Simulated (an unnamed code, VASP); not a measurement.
**Two plane-wave programs on InP**

```
In P
1.0
     0.00000    2.93924    2.93924
     2.93924    0.00000    2.93924
     2.93924    2.93924    0.00000
In P
1 1
Direct
  0.00170 0.00170 0.00170
  0.75000 0.75000 0.75000
```

Change from the starting cell: atom 1 moved by [0.01, 0.01, 0.01] A, PAW files.

Alike in both runs: task single point; functional PBEsol; k mesh 6 × 6 × 6; no spin polarisation.

|  | VASP | unnamed code |
| --- | --- | --- |
| version | VASP 6.6.1 | unnamed code |
| potentials or method | VASP PAW PBE potentials, release 64 (In_d, P) | PAW with the unnamed code's default frozen-core files, scalar-relativistic |
| plane-wave cutoff (eV) | 500 | 420 |
| occupations | gaussian, width 0.01 eV | fixed |
| valence electrons in the cell | 18 | 18 |

|  | VASP | unnamed code | unnamed code less VASP |
| --- | --- | --- | --- |
| gap on the k mesh at the Fermi level (eV) | 0.53 | 0.53 | +0.001 |
| pressure (GPa) | 0.0 | 0.0 | +0.01 |
| traceless stress, the component that is largest in VASP (GPa) | -0.24 | -0.24 | -0.003 |
| rms of the force components (eV/Å) | 0.076 | 0.076 | +0.0005 |

VASP's potentials were made for PBE, not for PBEsol. Atom by atom the forces differ by 0.001 eV/Å (rms over components).

Time and hardware:

|  | VASP | unnamed code |
| --- | --- | --- |
| wall time | not given | 2.8 s |
| run on | 1 core | 1 thread |
| processor | Intel Xeon 6975P-C (Granite Rapids) | AMD EPYC 7R43 (Zen 3) |
| launch command | `mpirun -np 1 vasp_std > vasp.out` | `dft run input.yaml --threads 1 --pin off --max-ram 3072MiB --backend cpu --events-out ev --progress --plain --runs-dir out` |

Each time is that of a single run on a host shared with other jobs, which can slow it. A time includes anything else that the run computed. The unnamed code was a development build.
